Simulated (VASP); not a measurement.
Input of a VASP 6.6.1 run:

Contents of INCAR:

```
ALGO = Normal ; EDIFF = 1E-6
ENCUT = 520 ; GGA = PE
ISIF = 2 ; ISMEAR = 0
LASPH = True ; LCHARG = False
LREAL = False ; LWAVE = False
NBANDS = 59 ; NELM = 60
PREC = Accurate ; SIGMA = 0.02
```

File KPOINTS:

```
k-points
0
Gamma
  4 4 4
```

File POSCAR:

```
HfZr3S8
1.0
    6.7693397356     -3.6775713881      0.0004030644
    6.7693397356      3.6775713881      0.0004030644
    0.0002867230      0.0000000000      6.3674152285
Zr Hf S
3 1 8
Direct
    0.7503725577      0.2496274423      0.0000000000
    0.2496274423      0.7503725577      0.0000000000
    0.5000000000      0.5000000000      0.5000000000
    0.0000000000      0.0000000000      0.5000000000
    0.3929129323      0.3929129323      0.1663103035
    0.6448958081      0.1413299013      0.6655240798
    0.8930885297      0.8930885297      0.1693087428
    0.1413299013      0.6448958081      0.6655240798
    0.1069114703      0.1069114703      0.8306912572
    0.3551041919      0.8586700987      0.3344759202
    0.6070870677      0.6070870677      0.8336896965
    0.8586700987      0.3551041919      0.3344759202
```

Potentials or basis: VASP PAW PBE potentials, release 64 (Zr_sv, Hf_pv, S).

Launch:

```bash
$ cat potpaw_PBE.64/Zr_sv/POTCAR potpaw_PBE.64/Hf_pv/POTCAR potpaw_PBE.64/S/POTCAR > POTCAR
$ mpirun -np 1 vasp_std > vasp.out
```

(1) Estimate the band gap on the k mesh.

(2) What does it give for the largest force?

(3) Estimate the pressure.

Answers

(1) 1.13 eV (least direct gap 1.17 eV).

(2) 0.036 eV/Å.

(3) -0.1 GPa.

Caveat: spin-orbit coupling is left out, which moves the levels of the heavy elements.

The PBE single point behind this (12 atoms in its input) needed 10 min (wall time) on one MPI rank of Intel Xeon 8481C. The host was shared, so the time is rough.
